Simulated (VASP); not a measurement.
Write the native input for VASP 6.6.1 that does the following.

| Item | Value |
| --- | --- |
| Task | relaxation of cell and atoms |
| Functional | LDA |
| Potentials or basis | VASP PAW LDA potentials, release 64 (Zn, Se) |
| Cutoff | 500 eV |
| k mesh | 10 × 10 × 10 |
| Occupations | gaussian, width 0.01 eV |
| Spin | no spin polarisation |
| Target pressure | 9 GPa |
| Dipole correction | no |
| Further INCAR settings | ALGO = Normal; EDIFF = 1e-07; IBRION = 2; EDIFFG = -0.001; NSW = 80; ISIF = 3 |

The structure of ZnSe lies in POSCAR:

```
ZnSe
1.0
    0.0000000000      2.6925015405      2.6925015405
    2.6925015405      0.0000000000      2.6925015405
    2.6925015405      2.6925015405      0.0000000000
Zn Se
1 1
Direct
    0.0000000000      0.0000000000      0.0000000000
    0.7500000000      0.7500000000      0.7500000000
```

These files were run (other wordings do the same):

INCAR

```
  PREC = Accurate
  ENCUT = 500
  EDIFF = 1E-7
  ISMEAR = 0
  SIGMA = 0.01
  LREAL = False
  LASPH = True
  NELM = 120
  ALGO = Normal
  ISIF = 3
  LWAVE = False
  LCHARG = False
  IBRION = 2
  NSW = 80
  EDIFFG = -0.001
  PSTRESS = 90.0
  GGA_COMPAT = False
  NELMIN = 4
```

KPOINTS

```
regular mesh
0
Gamma
  10 10 10
```

Potentials or basis: VASP PAW LDA potentials, release 64 (Zn, Se).

Command:

```console
$ cat potpaw_LDA.64/Zn/POTCAR potpaw_LDA.64/Se/POTCAR > POTCAR
$ mpirun -np 1 vasp_std > vasp.out
```

Results of the run:

| Property | Result |
| --- | --- |
| Relaxed volume | 19.61 Å³/atom |
| Relaxed cell | a = 3.814 Å, b = 3.814 Å, c = 3.814 Å, α = 60.00°, β = 60.00°, γ = 60.00° |
| Space group after relaxing (to 0.1 Å) | F-43m (No. 216) |
| Energy change on relaxing (the run minimises the enthalpy) | -5.5 meV/atom |
| Ionic steps | 7 |
| Pressure after relaxing | 9.0 GPa |
| Band gap on the k mesh | 1.71 eV |

Caveat: the cell is relaxed towards a set pressure, so the run minimises the enthalpy, not the energy.

It took 82 s on 1 thread of Intel(R) Xeon(R) Processor (Emerald Rapids), on a shared host, peak memory 0.16 GiB.
